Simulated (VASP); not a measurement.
# VSi31 (a cell with a defect) in VASP: further runs, part 2 of 2

VASP 6.6.1.

### Step 4. Single point, PBEsol, collinear spin, ferromagnetic start

The input, INCAR:

```
PREC = Accurate ; ENCUT = 520
EDIFF = 1E-6 ; ISMEAR = 0
SIGMA = 0.02 ; LREAL = Auto
LASPH = T ; NELM = 150
ALGO = Normal ; ISIF = 2
LWAVE = F ; LCHARG = F
ISPIN = 2 ; MAGMOM = 2 0 0 0 0 0 0 0 0 0 0 0 0 0 0 0 0 0 0 0 0 0 0 0 0 0 0 0 0 0 0 0
LORBIT = 11 ; LMAXMIX = 4
GGA = PS ; NBANDS = 94
NELECT = 136.0 ; KPAR = 4
```

The input, KPOINTS:

```
regular mesh
0
Gamma
  3 3 3
```

The input, POSCAR:

```
VSi31
1.0
    5.4338341026      5.4338341026     -5.4338341026
   -5.4338341026     -5.4338341026     -5.4338341026
   -5.4338341026      5.4338341026      5.4338341026
V Si
1 31
Direct
    0.2495466275      0.4997638349     -0.0001736933
    0.4991933624      0.2473639997      0.0005606836
    0.7497436467      0.0003585368      0.0006294471
    0.7498300875      0.5002408396      0.5005673582
   -0.0029658233      0.5001403174      0.2498363694
    0.2495852527      0.2472410543      0.2499932565
    0.5023422274      0.0022844702      0.2530865363
    0.7517823765      0.7527595815      0.2530909212
   -0.0031064320      0.7497475362      0.0006016057
    0.4994183182      0.5001878056      0.7474597585
    0.7469987995      0.2503229086      0.7507472130
   -0.0000143270      0.2506204325      0.4980944125
    0.2496591595      0.0004575468      0.5007950088
    0.5021791766      0.7527989862      0.5025499144
   -0.0001239636     -0.0026375838      0.7506661067
    0.2495610682      0.7495837049      0.7476108588
    0.2494989264      0.7565727212      0.0003417643
    0.5062928111      0.4999465655      0.0000957900
    0.7498386463      0.2497079482      0.0004797996
    0.7491477982      0.7492179073      0.5000135448
    0.0003877576      0.7507883102      0.2512169221
    0.2495960396      0.4998828838      0.2565409302
    0.5002616348      0.2508285011      0.2511268515
    0.7494319376     -0.0001752447      0.2497746197
   -0.0010043206      0.0002835760      0.0003407598
    0.5002566797      0.7508051376      0.7511870747
    0.7500687386      0.5000983072      0.7499354180
   -0.0008857293      0.5000960070      0.5004198860
    0.2495252881      0.2497031903      0.5006800151
    0.4986248018     -0.0001840739      0.5000235834
   -0.0073762889      0.2430151254      0.7435630031
    0.2497139372      0.0003517117      0.7501122195
```

Potentials or basis: VASP PAW PBE potentials, release 64 (V_sv, Si).

Launch:

```
$ cat potpaw_PBE.64/V_sv/POTCAR potpaw_PBE.64/Si/POTCAR > POTCAR
$ mpirun -np 4 vasp_std > vasp.out
```

OUTCAR:

```text
PREC = Accurate
   ENCUT = 520
   EDIFF = 1E-6
   ISMEAR = 0
   LREAL = Auto
   LASPH = T
   NELM = 150
   ISIF = 2
   ISPIN = 2
   LORBIT = 11
   GGA = PS
   NELECT = 136.0

 ion  position               nearest neighbor table
   1  0.250  0.500  1.000-  18 2.41  31 2.42  17 2.42  22 2.42
   2  0.499  0.247  0.001-  32 2.34  23 2.34  19 2.35  18 2.36
   3  0.750  0.000  0.001-  19 2.35  25 2.35  24 2.35  26 2.35
   4  0.750  0.500  0.501-  27 2.35  28 2.35  20 2.35  23 2.35
   5  0.997  0.500  0.250-  19 2.34  21 2.34  28 2.35  22 2.36
   6  0.250  0.247  0.250-  25 2.34  23 2.34  29 2.35  22 2.36
[... 24 lines left out ...]
  31  0.993  0.243  0.744-  15 2.36  11 2.36  12 2.36   1 2.42
  32  0.250  0.000  0.750-   2 2.34  15 2.34  13 2.35  16 2.35

  LATTYP: Found a body centered cubic cell.
 ALAT       =    10.8676682052

  Lattice vectors:

 A1 = (   5.4338341026,   5.4338341026,  -5.4338341026)
 A2 = (  -5.4338341026,  -5.4338341026,  -5.4338341026)
 A3 = (  -5.4338341026,   5.4338341026,   5.4338341026)

Analysis of symmetry for initial positions (statically):
=====================================================================
 Subroutine PRICEL returns:
 Original cell was already a primitive cell.

 Routine SETGRP: Setting up the symmetry group for a
 body centered cubic supercell.

 Subroutine GETGRP returns: Found  1 space group operations
 (whereof  1 operations were pure point group operations)
 out of a pool of 48 trial point group operations.

The static configuration has the point symmetry C_1 .

Analysis of symmetry for dynamics (positions and initial velocities):
=====================================================================
 Subroutine PRICEL returns:
 Original cell was already a primitive cell.

 Routine SETGRP: Setting up the symmetry group for a
 body centered cubic supercell.

 Subroutine GETGRP returns: Found  1 space group operations
 (whereof  1 operations were pure point group operations)
 out of a pool of 48 trial point group operations.

The dynamic configuration has the point symmetry C_1 .

Analysis of structural, dynamic, and magnetic symmetry:
=====================================================================
 Subroutine PRICEL returns:
 Original cell was already a primitive cell.

 Routine SETGRP: Setting up the symmetry group for a
 body centered cubic supercell.

 Subroutine GETGRP returns: Found  1 space group operations
 (whereof  1 operations were pure point group operations)
 out of a pool of 48 trial point group operations.

The overall configuration has the point symmetry C_1 .

 Subroutine INISYM returns: Found  1 space group operations
 (whereof  1 operations are pure point group operations),
 and found     1 'primitive' translations

----------------------------------------------------------------------------------------

                                     Primitive cell

  volume of cell :     641.7696

  direct lattice vectors                    reciprocal lattice vectors
     5.433834103  5.433834103 -5.433834103     0.000000000  0.092016059 -0.092016059
    -5.433834103 -5.433834103 -5.433834103    -0.092016059  0.000000000 -0.092016059
    -5.433834103  5.433834103  5.433834103    -0.092016059  0.092016059  0.000000000

  length of vectors
[... 145 lines left out ...]
   EFERMI =   0.00;   METHOD = LEGACY
   ISMEAR =     0;   SIGMA  =   0.02  broadening in eV -4-tet -1-fermi 0-gaus
   EFERMI_NEDOS =   21; number of points for ismear=-14 and -15
   IALGO  =     38    algorithm
   IMIX   =      4    mixing-type and parameters
     AMIX     =   0.40;   BMIX     =  1.00
     AMIX_MAG =   1.60;   BMIX_MAG =  1.00
  volume/ion in A,a.u.               =      20.06       135.34
  Fermi-wavevector in a.u.,A,eV,Ry     =   0.976026  1.844422 12.961276  0.952627
  Thomas-Fermi vector in A             =   2.106612
   LORBIT       =     11    0 simple, 1 ext, 2 COOP (PROOUT), +10 PAW based schemes
   GGA     = PS    functional components
   LHFCALC =     F    Hartree Fock is set to
   AEXX    =    0.0000 exact exchange contribution
   IVDW    =     0    specifies the selected vdW correction
   LEPSILON=     F    determine dielectric tensor
   LRPA    =     F    only Hartree local field effects (RPA)
 spin polarized calculation
 Gauss-broadening in eV      SIGMA  =   0.02
  energy-cutoff  :      520.00
  volume of cell :      641.77
 maximum number of plane-waves:     17357
 NGX is ok and might be reduce to    70

 number of electron     136.0000008 magnetization      -0.0003464

 number of electron     136.0000008 magnetization       0.0001114

 Free energy of the ion-electron system (eV)
  ---------------------------------------------------
  ext. energy  EPLUGINS =         0.00000000
  ---------------------------------------------------
  free energy    TOTEN  =      -190.25210198 eV

  energy without entropy =     -190.25182198  energy(sigma->0) =     -190.25196198

 E-fermi :   5.4295     XC(G=0):  -9.5603

 val. band max:        5.4008131108   @ k =   0.0000   0.0000   0.0000
 cond. band min:       5.4559989368   @ k =   0.0000   0.0000   0.0000
 fundamental gap:      0.0551858260
 Fermi energy:         5.4294857257

 spin component 1

 k-point     1 :       0.0000    0.0000    0.0000
  band No.  band energies     occupation
      1     -58.5596      1.00000
      2     -32.5348      1.00000
      3     -32.5317      1.00000
      4     -32.5300      1.00000
      5      -6.1503      1.00000
      6      -4.1932      1.00000
[... 1151 lines left out ...]
     79       7.6496      0.00000
     80       7.7708      0.00000
 Fermi energy:         5.4294857257

 spin component 2

 k-point     1 :       0.0000    0.0000    0.0000
  band No.  band energies     occupation
      1     -58.5595      1.00000
      2     -32.5347      1.00000
      3     -32.5317      1.00000
      4     -32.5299      1.00000
      5      -6.1503      1.00000
      6      -4.1932      1.00000
[... 1151 lines left out ...]
     79       7.6496      0.00000
     80       7.7708      0.00000
 [bands above 80 left out]

------------------------ aborting loop because EDIFF is reached ----------------------------------------

  FORCE on cell =-STRESS in cart. coord.  units (eV):
  Direction    XX          YY          ZZ          XY          YZ          ZX
  --------------------------------------------------------------------------------------
  -------------------------------------------------------------------------------------
  Total       -7.4128924     -7.4138815     -7.4038987      0.0305605      0.0244503     -0.0062871
  in kB      -18.5062815    -18.5087508    -18.4838286      0.0762942      0.0610402     -0.0156957
  external PRESSURE =     -18.4996203 kB  Pullay stress =       0.0000000 kB

 VOLUME and BASIS-vectors are now :
 -----------------------------------------------------------------------------
  energy-cutoff  :      520.00
  volume of cell :      641.77
      direct lattice vectors                 reciprocal lattice vectors
     5.433834103  5.433834103 -5.433834103     0.000000000  0.092016059 -0.092016059
    -5.433834103 -5.433834103 -5.433834103    -0.092016059  0.000000000 -0.092016059
    -5.433834103  5.433834103  5.433834103    -0.092016059  0.092016059  0.000000000

 POSITION                                       TOTAL-FORCE (eV/Angst)
 -----------------------------------------------------------------------------------
     -6.79253      4.07325      1.36126        -0.003903     -0.003637      0.005267
      1.36535      1.37145     -4.05362        -0.005301      0.001739     -0.008628
      4.06861      4.07545     -4.07251         0.008981     -0.006199      0.007933
     -1.36377      4.07623     -4.07268         0.010588     -0.010966      0.003428
      1.34247      4.05761     -6.77783        -0.006451      0.005355     -0.001327
     -1.34568      1.37116     -1.34125        -0.001926     -0.003081     -0.004695
[... 24 lines left out ...]
      0.03285      8.11365     -2.67386        -0.006031      0.000152     -0.003668
     -2.72099      5.43098      2.71717         0.005400      0.002542      0.008527
 -----------------------------------------------------------------------------------
    total drift:                                0.016005      0.001245     -0.013341

  FREE ENERGIE OF THE ION-ELECTRON SYSTEM (eV)
  ---------------------------------------------------
  free  energy   TOTEN  =      -190.2521019817 eV

  energy  without entropy=     -190.2518219774  energy(sigma->0) =     -190.25196198

 total charge

# of ion       s       p       d       tot
------------------------------------------
    1        2.334   6.134   3.026  11.494
    2        0.754   0.923   0.000   1.677
    3        0.754   0.930   0.000   1.684
    4        0.754   0.930   0.000   1.684
    5        0.754   0.923   0.000   1.677
    6        0.754   0.923   0.000   1.677
[... 24 lines left out ...]
   31        0.770   0.939   0.000   1.709
   32        0.753   0.931   0.000   1.684
--------------------------------------------------
tot         25.764  34.923   3.026  63.713

 magnetization (x)

# of ion       s       p       d       tot
------------------------------------------
    1        0.000   0.000   0.000   0.000
    2        0.000  -0.000   0.000  -0.000
    3       -0.000  -0.000   0.000  -0.000
    4       -0.000  -0.000   0.000  -0.000
    5        0.000  -0.000   0.000  -0.000
    6        0.000  -0.000   0.000  -0.000
[... 24 lines left out ...]
   31       -0.000  -0.000   0.000  -0.000
   32       -0.000  -0.000   0.000  -0.000
--------------------------------------------------
tot         -0.000  -0.000   0.000   0.000
```

It took 17 min on 4 MPI ranks of Intel Xeon Platinum 8488C (Sapphire Rapids), shared host; peak memory 1.6 GiB.

Results:

* Free energy: -190.2521 eV
* Largest force: 0.022 eV/Å
* Net moment: 0.00 μB per cell
* Valence electrons inside the program's atomic spheres: V 11.49; Si 1.68, 1.71 (each value once)

Forces on the atoms (eV/Å):
```
V   -0.004 -0.004  0.005
Si  -0.005  0.002 -0.009
Si   0.009 -0.006  0.008
Si   0.011 -0.011  0.003
Si  -0.006  0.005 -0.001
Si  -0.002 -0.003 -0.005
Si   0.000 -0.011  0.003
Si   0.017  0.001  0.004
Si  -0.001  0.002 -0.004
Si  -0.011  0.003  0.006
Si   0.014  0.005 -0.009
Si  -0.005  0.007  0.014
Si   0.021 -0.007  0.005
Si  -0.002 -0.003  0.013
Si  -0.011 -0.010 -0.010
Si  -0.002  0.007 -0.001
Si  -0.003  0.000 -0.002
Si  -0.006  0.000 -0.003
Si  -0.004 -0.003  0.006
Si  -0.003  0.008 -0.003
Si   0.002 -0.002 -0.004
Si  -0.006  0.008 -0.001
Si  -0.001  0.000  0.002
Si  -0.004 -0.002 -0.010
Si   0.005  0.013  0.002
Si   0.004 -0.002  0.000
Si  -0.008 -0.002  0.006
Si   0.003 -0.001 -0.008
Si   0.004 -0.002 -0.011
Si  -0.003  0.008 -0.002
Si  -0.006  0.000 -0.004
Si   0.005  0.003  0.009
```

Caveat: the cell carries a net charge on a neutralising background, which shifts energy and pressure; the cell is charged against a uniform background, so pressure and absolute levels hang on convention; the moments typed at the start vanished in this run; the PAW data sets were made with another functional, which shifts forces and pressure a little.
